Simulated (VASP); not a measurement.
Here is a VASP 6.6.1 calculation.

INCAR

```
PREC     = Accurate       # precision mode
ENCUT    = 600            # plane-wave cutoff, eV
EDIFF    = 1E-6           # SCF threshold, eV
ISMEAR   = -1             # smearing method
SIGMA    = 0.1            # smearing width, eV
LREAL    = False          # projectors in reciprocal space
LASPH    = True           # aspherical terms in the spheres
NELM     = 80             # most SCF steps
ALGO     = Normal         # electronic algorithm
ISIF     = 3              # what is computed and relaxed
LWAVE    = False          # write WAVECAR
LCHARG   = False          # write CHGCAR
GGA      = PE             # functional
IBRION   = 2              # ionic algorithm
NSW      = 60             # ionic steps
EDIFFG   = -0.005         # ionic threshold
PSTRESS  = 2900.0
```

KPOINTS

```
Automatic mesh
0
Gamma
  15 15 15
```

File POSCAR:

```
BiB
1.0
    0.0000000000      2.1046368756      2.1046368756
    2.1046368756      0.0000000000      2.1046368756
    2.1046368756      2.1046368756      0.0000000000
B Bi
1 1
Direct
    0.0000000000      0.0000000000      0.0000000000
    0.2500000000      0.2500000000      0.2500000000
```

Potentials or basis: VASP PAW PBE potentials, release 64 (B, Bi_d).

Run with:

```bash
$ cat potpaw_PBE.64/B/POTCAR potpaw_PBE.64/Bi_d/POTCAR > POTCAR
$ mpirun -np 1 vasp_std > vasp.out
```

Task: What does it give for the space group after relaxing (to 0.1 Å)?

Result: F-43m (No. 216).

Task: Predict the relaxed volume.

Result: 9.87 Å³/atom.

Task: Estimate the band gap on the k mesh.

Result: 0.45 eV (least direct gap 2.59 eV).

Final structure:
```cif
data_structure
_symmetry_space_group_name_H-M 'P 1'
_symmetry_Int_Tables_number 1
_cell_length_a 3.0338
_cell_length_b 3.0338
_cell_length_c 3.0338
_cell_angle_alpha 60.000
_cell_angle_beta 60.000
_cell_angle_gamma 60.000
_cell_volume 19.74
loop_
_atom_site_label
_atom_site_type_symbol
_atom_site_fract_x
_atom_site_fract_y
_atom_site_fract_z
_atom_site_occupancy
B1 B 0.00000 0.00000 0.00000 1
Bi1 Bi 0.25000 0.25000 0.25000 1
```

Caveat: the cell is relaxed towards a set pressure, so the run minimises the enthalpy, not the energy; spin-orbit coupling is left out, which moves the levels of the heavy elements; an odd mesh through Γ misses points on the zone boundary, where band edges can lie.

The PBE cell relaxation behind this (2 atoms in its input) needed 62 s of wall time on one MPI rank of Intel Xeon 8481C. The host was shared with other jobs.
